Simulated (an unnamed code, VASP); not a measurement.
**NbSiO4: VASP beside the unnamed code**

```xyz
6
Lattice="3.6269 0.0000 0.0000 -1.8134 3.1410 0.0000 0.0000 0.0000 5.0688" Properties=species:S:1:pos:R:3 pbc="T T T"
Nb    0.0000    0.0000    2.5344
Si    0.0000    0.0000    0.0000
O     0.0000    2.0940    3.6787
O     0.0000    2.0940    1.3901
O     1.8134    1.0470    3.6787
O     1.8134    1.0470    1.3901
```

Change from the starting cell: species swapped into the TiCrB4 type (P6/mmm, No. 191).

Alike in both runs: functional PBE; k mesh 6 × 6 × 4; occupations gaussian, width 0.1 eV; no spin polarisation.

The unnamed code relaxed the structure, and its values are those at the end. VASP's run is a single point on that final structure, the one shown.

```csv
,VASP,unnamed code
version,VASP 6.6.1,unnamed code
potentials or method,"VASP PAW PBE potentials, release 64 (Nb_sv, Si, O)","scalar-relativistic, plane waves, PAW"
plane-wave cutoff (eV),520,420
valence electrons in the cell,41,41
```

|  | VASP | unnamed code | unnamed code less VASP |
| --- | --- | --- | --- |
| gap on the k mesh at the Fermi level (eV) | none | none | - |
| pressure (GPa) | -0.1 | 0.2 | +0.24 |
| rms of the force components (eV/Å) | 0.005 | 0.002 | -0.0031 |

A gap of «none» marks a metal or a gap that the smearing closes.

Time and hardware:

|  | VASP | unnamed code |
| --- | --- | --- |
| wall time | not given | 57 s |
| run on | 1 core | 1 thread |
| processor | Intel Xeon 6975P-C (Granite Rapids) | Intel Xeon at 2.5 GHz (Skylake/Cascade Lake) |
| launch command | `mpirun -np 1 vasp_std > vasp.out` | `dft run input.yaml --threads 1 --pin off --max-ram 2560MiB --backend cpu --events-out ev --progress --plain --runs-dir out` |

Each run was timed once on a host shared with other jobs, which can slow it. The unnamed code's time covers its whole relaxation, of 13 steps. The unnamed code was a development build. These times show the scale of the cost.
